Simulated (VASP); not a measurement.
Wanted: the native input for a VASP 6.6.1 run.

```
Task                   : single point
Functional             : PBE
Potentials or basis    : VASP PAW PBE potentials, release 64 (Ta_pv, Sn_d, O)
Cutoff                 : 520 eV
k mesh                 : 8 × 8 × 4
Occupations            : gaussian, width 0.1 eV
Spin                   : no spin polarisation
Dipole correction      : no
Further INCAR settings : ALGO = Normal; EDIFF = 1e-06; NBANDS = 40
```

The structure of TaSnO lies in POSCAR:

```
TaSnO
1.0
    4.0419560900      0.0000000000      0.0000000000
    0.0000000000      4.0419560900      0.0000000000
    0.0000000000      0.0000000000      7.7520360040
Ta Sn O
2 2 2
Direct
    0.0000000000      0.0000000000      0.7490111774
    0.0000000000      0.0000000000      0.2509888226
    0.5000000000      0.5000000000      0.8150281778
    0.5000000000      0.5000000000      0.1849718222
    0.0000000000      0.0000000000      0.0000000000
    0.0000000000      0.0000000000      0.5000000000
```

These files were run (other wordings do the same):

INCAR

```
SYSTEM = TaSnO
PREC = Accurate
ENCUT = 520
EDIFF = 1E-6
ISMEAR = 0
SIGMA = 0.1
LREAL = .False.
LASPH = .True.
NELM = 80
ALGO = Normal
ISIF = 2
LWAVE = .False.
LCHARG = .True.
GGA = PE
LELF = .True.
LVHAR = .True.
NBANDS = 40
```

KPOINTS

```
regular mesh
0
Gamma
  8 8 4
  0 0 0
```

Potentials or basis: VASP PAW PBE potentials, release 64 (Ta_pv, Sn_d, O).

The run is started by

```bash
$ cat potpaw_PBE.64/Ta_pv/POTCAR potpaw_PBE.64/Sn_d/POTCAR potpaw_PBE.64/O/POTCAR > POTCAR
$ mpirun -np 1 vasp_std > vasp.out
```

Results of the run:

* Pressure: 0.2 GPa
* Largest force: 0.006 eV/Å
* Band gap on the k mesh: zero (bands 31 and 32 overlap by 0.80 eV)

Caveat: spin-orbit coupling is left out, which moves the levels of the heavy elements.

It took 4.3 min on 1 thread of Intel(R) Xeon(R) Platinum 8375C CPU @ 2.90GHz (Ice Lake) (shared host), peak memory 0.35 GiB.
